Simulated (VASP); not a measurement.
# ZnSi11N15 (a cell with a defect) in VASP: a series of runs, part 2 of 2

VASP 6.6.1.

## 3. Single point, PBE

Input file INCAR:

```
SYSTEM = ZnSi11N15
PREC     = Accurate       ! precision mode
ENCUT    = 520            ! plane-wave cutoff, eV
EDIFF    = 1E-6           ! SCF threshold, eV
ISMEAR   = -1             ! smearing method
SIGMA    = 0.01           ! smearing width, eV
LREAL    = .FALSE.        ! projectors in reciprocal space
LASPH    = .TRUE.         ! aspherical terms in the spheres
NELM     = 120            ! most SCF steps
ALGO     = Normal         ! electronic algorithm
ISIF     = 2              ! what is computed and relaxed
LWAVE    = .FALSE.        ! write WAVECAR
LCHARG   = .FALSE.        ! write CHGCAR
GGA      = PE             ! functional
NBANDS   = 84             ! bands
NELECT   = 130.0        
GGA_COMPAT= .FALSE.
```

Input file KPOINTS:

```
Automatic mesh
0
G
  1 1 1
  0 0 0
```

Input file POSCAR:

```
ZnSi11N15
1.0
    7.6633883300      0.0000000000      0.0000000000
   -3.8316941700      6.6366889800      0.0000000000
    0.0000000000      0.0000000000      5.8522780000
Si N Zn
11 15 1
Direct
    0.2260166601      0.8216060408      0.3766409392
    0.3992384698      0.2278174072      0.1247956990
    0.8243135667      0.5993943867      0.1248064573
    0.1767826842      0.4036270472      0.3735562311
    0.5963577808      0.7701814383      0.3758974322
    0.7717182432      0.1754495251      0.1248042056
    0.2260103710      0.8216238351      0.8729280823
    0.8187812377      0.5903279255      0.6248013330
    0.1768066438      0.4036581201      0.8760231335
    0.5963467425      0.7701663160      0.8736978336
    0.7823342680      0.1722746553      0.6248064250
    0.3333640570      0.6686108548      0.3814575539
    0.6654747121      0.3350926399      0.1248492391
    0.9640712057      0.6694283261      0.3778656044
    0.3014427493      0.9665576339      0.1247784545
    0.6694334880      0.7049518590      0.1248003328
    0.3259229412      0.2988644009      0.3629690210
    0.0302992560      0.3423580112      0.1247762771
    0.7052033957      0.0328172035      0.3739816481
    0.3333624725      0.6686424000      0.8681094149
    0.9640563397      0.6694215048      0.8717378834
    0.6754684829      1.3259505091      0.6247898760
    0.6695194072      0.7023168976      0.6247937001
    0.3261540586      0.2991215660      0.8866352727
    0.0402678659      0.3254858024      0.6248004532
    0.7052002913      0.0328180406      0.8756232997
    0.3790194584      0.1777200440      0.6248188160
```

Potentials or basis: VASP PAW PBE potentials, release 64 (Si, N, Zn).

On the command line:

```bash
$ cat potpaw_PBE.64/Si/POTCAR potpaw_PBE.64/N/POTCAR potpaw_PBE.64/Zn/POTCAR > POTCAR
$ mpirun -np 1 vasp_gam > vasp.out
```

OUTCAR:

```text
SYSTEM = ZnSi11N15
   PREC = Accurate
   ENCUT = 520
   EDIFF = 1E-6
   ISMEAR = -1
   LREAL = .FALSE.
   LASPH = .TRUE.
   NELM = 120
   ISIF = 2
   GGA = PE
   NELECT = 130.0

 ion  position               nearest neighbor table
   1  0.226  0.822  0.377-  12 1.74  14 1.75  15 1.76  27 2.78   7 2.90   7 2.95   4 3.03   3 3.05
                             5 3.05   8 3.08   2 3.08
   2  0.399  0.228  0.125-  17 1.69  24 1.69  15 1.75  13 1.78  27 2.95  27 2.95   4 3.02   9 3.02
                             3 3.07   6 3.07   7 3.08   1 3.08
   3  0.824  0.599  0.125-  16 1.74  21 1.75  14 1.75  13 1.77   8 2.93   8 2.93   5 3.03  10 3.03
                             1 3.05   7 3.05   6 3.07   2 3.07
   4  0.177  0.404  0.374-  17 1.69  25 1.73  18 1.75  12 1.77   9 2.91   9 2.94  11 3.01   2 3.02
                             1 3.03   5 3.03   6 3.06
   5  0.596  0.770  0.376-  23 1.73  16 1.73  19 1.75  12 1.76  10 2.91  10 2.94   4 3.03   3 3.03
                            11 3.04   8 3.05   1 3.05   6 3.07
   6  0.772  0.175  0.125-  19 1.74  26 1.74  18 1.74  13 1.78  11 2.93  11 2.93   4 3.06   9 3.06
                             3 3.07   5 3.07  10 3.07   2 3.07
   7  0.226  0.822  0.873-  20 1.74  21 1.75  15 1.76  27 2.78   1 2.90   1 2.95   9 3.03   3 3.05
                            10 3.05   8 3.08   2 3.08
   8  0.819  0.590  0.625-  21 1.74  14 1.74  23 1.74  22 1.76   3 2.93   3 2.93  10 3.05   5 3.05
                            11 3.07   7 3.08   1 3.08
   9  0.177  0.404  0.876-  24 1.69  25 1.73  18 1.75  20 1.77   4 2.91   4 2.94  11 3.01   2 3.02
[... 5 lines left out ...]
  12  0.333  0.669  0.381-   1 1.74   5 1.76   4 1.77
  13  0.665  0.335  0.125-   3 1.77   6 1.78   2 1.78
  14  0.964  0.669  0.378-   8 1.74   1 1.75   3 1.75
  15  0.301  0.967  0.125-   2 1.75   7 1.76   1 1.76
  16  0.669  0.705  0.125-   5 1.73  10 1.73   3 1.74
  17  0.326  0.299  0.363-   2 1.69   4 1.69  27 1.94
  18  0.030  0.342  0.125-   6 1.74   9 1.75   4 1.75
  19  0.705  0.033  0.374-  11 1.74   6 1.74   5 1.75
  20  0.333  0.669  0.868-   7 1.74  10 1.76   9 1.77
  21  0.964  0.669  0.872-   8 1.74   7 1.75   3 1.75
  22  0.675  0.326  0.625-  11 1.74   8 1.76  27 1.97
  23  0.670  0.702  0.625-   5 1.73  10 1.73   8 1.74
  24  0.326  0.299  0.887-   2 1.69   9 1.69  27 1.94
  25  0.040  0.325  0.625-  11 1.72   9 1.73   4 1.73
  26  0.705  0.033  0.876-  11 1.74   6 1.74  10 1.75
  27  0.379  0.178  0.625-  17 1.94  24 1.94  22 1.97   7 2.78   1 2.78   2 2.95   2 2.95

  LATTYP: Found a hexagonal cell.
 ALAT       =     7.6633883300
 C/A-ratio  =     0.7636671597

  Lattice vectors:

 A1 = (   7.6633883300,   0.0000000000,   0.0000000000)
 A2 = (  -3.8316941700,   6.6366889800,   0.0000000000)
 A3 = (   0.0000000000,   0.0000000000,   5.8522780000)

Analysis of symmetry for initial positions (statically):
=====================================================================
 Subroutine PRICEL returns:
 Original cell was already a primitive cell.

 Routine SETGRP: Setting up the symmetry group for a
 hexagonal supercell.

 Subroutine GETGRP returns: Found  1 space group operations
 (whereof  1 operations were pure point group operations)
 out of a pool of 24 trial point group operations.

The static configuration has the point symmetry C_1 .

Analysis of symmetry for dynamics (positions and initial velocities):
=====================================================================
 Subroutine PRICEL returns:
 Original cell was already a primitive cell.

 Routine SETGRP: Setting up the symmetry group for a
[... 113 lines left out ...]
  0.000000  0.000000  0.000000      1.000000
   k-points           NKPTS =      1   k-points in BZ     NKDIM =      1   number of bands    NBANDS=     84
   number of dos      NEDOS =    301   number of ions     NIONS =     27
   total plane-waves  NPLWV = 172800
   dimension x,y,z NGX =    60 NGY =   60 NGZ =   48
   dimension x,y,z NGXF=   120 NGYF=  120 NGZF=   96
   ions per type =              11  15   1
   NGX,Y,Z   is equivalent  to a cutoff of  13.02, 13.02, 13.64 a.u.
   NGXF,Y,Z  is equivalent  to a cutoff of  26.03, 26.03, 27.27 a.u.
 SYSTEM =  ZnSi11N15
   PREC   = accura    normal or accurate (medium, high low for compatibility)
   ISTART =      0    job   : 0-new  1-cont  2-samecut
   ICHARG =      2    charge: 1-file 2-atom 10-const
   ISPIN  =      1    spin polarized calculation?
   LNONCOLLINEAR =      F non collinear calculations
   LSORBIT =      F    spin-orbit coupling
   LASPH  =      T    aspherical Exc in radial PAW
   ENCUT  =  520.0 eV  38.22 Ry    6.18 a.u.  14.25 14.25 10.88*2*pi/ulx,y,z
   NELM   =    120;   NELMIN=  2; NELMDL= -5     # of ELM steps
   EDIFF  = 0.1E-05   stopping-criterion for ELM
   LREAL  =      F    real-space projection
   EDIFFG = 0.1E-04   stopping-criterion for IOM
   NSW    =      0    number of steps for IOM
   IBRION =     -1    ionic relax: 0-MD 1-quasi-New 2-CG
   NFREE  =      0    steps in history (QN), initial steepest desc. (CG)
   ISIF   =      2    stress and relaxation
   ISYM   =      2    0-nonsym 1-usesym 2-fastsym
   POTIM  = 0.5000    time-step for ionic-motion
   TEBEG  =    0.0;   TEEND  =   0.0 temperature during run
   PSTRESS=    0.0 pullay stress
   NELECT =     130.0000    total number of electrons
   NUPDOWN=      -1.0000    fix difference up-down
   EMIN   =  10.00;   EMAX   =-10.00  energy-range for DOS
   EFERMI =   0.00;   METHOD = LEGACY
   ISMEAR =    -1;   SIGMA  =   0.01  broadening in eV -4-tet -1-fermi 0-gaus
   EFERMI_NEDOS =   21; number of points for ismear=-14 and -15
   IALGO  =     38    algorithm
   IMIX   =      4    mixing-type and parameters
     AMIX     =   0.40;   BMIX     =  1.00
     AMIX_MAG =   1.60;   BMIX_MAG =  1.00
  volume/ion in A,a.u.               =      11.02        74.39
  Fermi-wavevector in a.u.,A,eV,Ry     =   1.242101  2.347230 20.991267  1.542815
  Thomas-Fermi vector in A             =   2.376470
   LORBIT       =      0    0 simple, 1 ext, 2 COOP (PROOUT), +10 PAW based schemes
   GGA     = PE    functional components
   LHFCALC =     F    Hartree Fock is set to
   AEXX    =    0.0000 exact exchange contribution
   IVDW    =     0    specifies the selected vdW correction
   LEPSILON=     F    determine dielectric tensor
   LRPA    =     F    only Hartree local field effects (RPA)
 non-spin polarized calculation
  energy-cutoff  :      520.00
  volume of cell :      297.64
 maximum number of plane-waves:      3980
 NGX is ok and might be reduce to    60
   NGX = 29   NGY = 29   NGZ = 21

 number of electron     129.9999983 magnetization

 Free energy of the ion-electron system (eV)
  ---------------------------------------------------
  ext. energy  EPLUGINS =         0.00000000
  ---------------------------------------------------
  free energy    TOTEN  =      -211.94141240 eV

  energy without entropy =     -211.91732310  energy(sigma->0) =     -211.92936775

 E-fermi :   5.7655     XC(G=0): -10.5737

 val. band max:        5.7565591836   @ k =   0.0000   0.0000   0.0000
 cond. band min:       5.7744580899   @ k =   0.0000   0.0000   0.0000
 fundamental gap:      0.0178989063
 Fermi energy:         5.7655086367

 k-point     1 :       0.0000    0.0000    0.0000
  band No.  band energies     occupation
      1     -11.9246      2.00000
      2     -10.6498      2.00000
      3     -10.4008      2.00000
      4     -10.0458      2.00000
      5      -9.8491      2.00000
      6      -9.7051      2.00000
[... 69 lines left out ...]
     76      11.5428      0.00000
     77      11.6632      0.00000
 [bands above 77 left out]

------------------------ aborting loop because EDIFF is reached ----------------------------------------

  FORCE on cell =-STRESS in cart. coord.  units (eV):
  Direction    XX          YY          ZZ          XY          YZ          ZX
  --------------------------------------------------------------------------------------
  -------------------------------------------------------------------------------------
  Total       -8.2425269    -15.1872627      4.7278654     -0.7483668      0.0062473      0.0031917
  in kB      -44.3683937    -81.7509559     25.4494525     -4.0283559      0.0336286      0.0171807
  external PRESSURE =     -33.5566324 kB  Pullay stress =       0.0000000 kB

 VOLUME and BASIS-vectors are now :
 -----------------------------------------------------------------------------
  energy-cutoff  :      520.00
  volume of cell :      297.64
      direct lattice vectors                 reciprocal lattice vectors
     7.663388330  0.000000000  0.000000000     0.130490582  0.075338772  0.000000000
    -3.831694170  6.636688980  0.000000000     0.000000000  0.150677545  0.000000000
     0.000000000  0.000000000  5.852278000     0.000000000  0.000000000  0.170873632

 POSITION                                       TOTAL-FORCE (eV/Angst)
 -----------------------------------------------------------------------------------
     -1.41609      5.45274      2.20421        -0.004561     -0.019349     -0.013599
      2.18659      1.51195      0.73034         0.017276     -0.003556      0.000409
      4.02034      3.97799      0.73040         0.001933      0.000735     -0.000030
     -0.19182      2.67875      2.18615        -0.006752      0.009656      0.006473
      1.61902      5.11145      2.19986        -0.001263     -0.007654     -0.000202
      5.24171      1.16440      0.73039        -0.010874      0.003628     -0.000066
[... 19 lines left out ...]
      5.27847      0.21780      5.12439         0.005399      0.004463     -0.004091
      2.22360      1.17947      3.65661         0.006476     -0.048333     -0.000333
 -----------------------------------------------------------------------------------
    total drift:                               -0.000830     -0.000202     -0.000228

  FREE ENERGIE OF THE ION-ELECTRON SYSTEM (eV)
  ---------------------------------------------------
  free  energy   TOTEN  =      -211.9414124048 eV

  energy  without entropy=     -211.9173231026  energy(sigma->0) =     -211.92936775
```

Run time: 86 s. Hardware: 1 thread of Intel Xeon (Emerald Rapids), shared host; peak memory 0.38 GiB.

What came out:

* Free energy: -211.9414 eV
* Largest force: 0.062 eV/Å

Forces on the atoms (eV/Å):
```
Si  -0.005 -0.019 -0.014
Si   0.017 -0.004  0.000
Si   0.002  0.001  0.000
Si  -0.007  0.010  0.006
Si  -0.001 -0.008  0.000
Si  -0.011  0.004  0.000
Si  -0.005 -0.020  0.013
Si   0.000  0.006  0.000
Si  -0.006  0.011 -0.006
Si  -0.001 -0.007  0.000
Si  -0.001  0.001  0.000
N    0.007 -0.004 -0.003
N    0.000 -0.011  0.000
N   -0.005  0.000  0.005
N   -0.006  0.027  0.000
N   -0.006  0.004  0.000
N   -0.024  0.017 -0.054
N    0.012 -0.001  0.001
N    0.005  0.005  0.004
N    0.007 -0.005  0.003
N   -0.005  0.001 -0.005
N    0.049  0.020  0.000
N    0.001  0.005  0.000
N   -0.025  0.015  0.054
N   -0.006 -0.002  0.000
N    0.005  0.004 -0.004
Zn   0.006 -0.048  0.000
```

Caveat: the k points lie up to 1.07 Å⁻¹ apart, too coarse for converged energies, forces and pressures; the cell carries a net charge on a neutralising background, which shifts energy and pressure; the cell is charged against a uniform background, so pressure and absolute levels hang on convention.
